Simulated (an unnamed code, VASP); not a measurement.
## Ge in VASP and in the unnamed code

```xyz
2
Lattice="0.0000 2.7884 2.7884 2.7884 0.0000 2.7884 2.7884 2.7884 0.0000" Properties=species:S:1:pos:R:3 pbc="T T T"
Ge    0.0000    0.0000    0.0000
Ge    1.3942    1.3942    1.3942
```

Change from the starting cell: hydrostatic strain -1.7%.

Alike in both runs: task single point; functional HSE06; k mesh 6 × 6 × 6; no spin polarisation.

|  | VASP | unnamed code |
| --- | --- | --- |
| version | VASP 6.6.1 | unnamed code |
| potentials or method | VASP PAW PBE potentials, release 64 (Ge_d) | plane waves, PAW |
| plane-wave cutoff (eV) | 520 | 420 |
| occupations | gaussian, width 0.01 eV | fixed |
| valence electrons in the cell | 28 | 28 |

```tsv
	VASP	unnamed code	unnamed code less VASP
gap on the k mesh at the Fermi level (eV)	0.98	0.97	-0.009
pressure (GPa)	4.7	4.7	+0.01
```

The unnamed code's warnings: stress exchange threshold loose, stress scf threshold loose.
